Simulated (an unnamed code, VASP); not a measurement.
Fe: VASP beside the unnamed code

```
Fe
1.0
    -1.44853    1.44853    1.44853
     1.44853   -1.44853    1.44853
     1.44853    1.44853   -1.44853
Fe
1
Direct
  0.00000 0.00000 0.00000
```

Change from the starting cell: volume scaled by 1.02.

Alike in both runs: task single point; functional PBE; k mesh 20 × 20 × 20; occupations fermi-dirac, width 0.05 eV; collinear spin.

|  | VASP | unnamed code |
| --- | --- | --- |
| version | VASP 6.6.1 | unnamed code |
| potentials or method | VASP PAW PBE potentials, release 64 (Fe), cutoff 520 eV | all-electron LAPW, scalar-relativistic |

The unnamed code gave:

| Property | Result |
| --- | --- |
| pressure (GPa) | -11.3 |
| net moment per atom (μB) | 2.27 |
| size of the moment on the site where the two differ most (μB) | 2.34 |

**Question.** Estimate VASP's values.

**Answer.** Pressure (GPa): -10.8; net moment per atom (μB): 2.31; size of the moment on the site where the two differ most (μB): 2.32.

Site moments also hang on the region over which each program counts them. The unnamed code ran all-electron here, and VASP with PAW potentials.
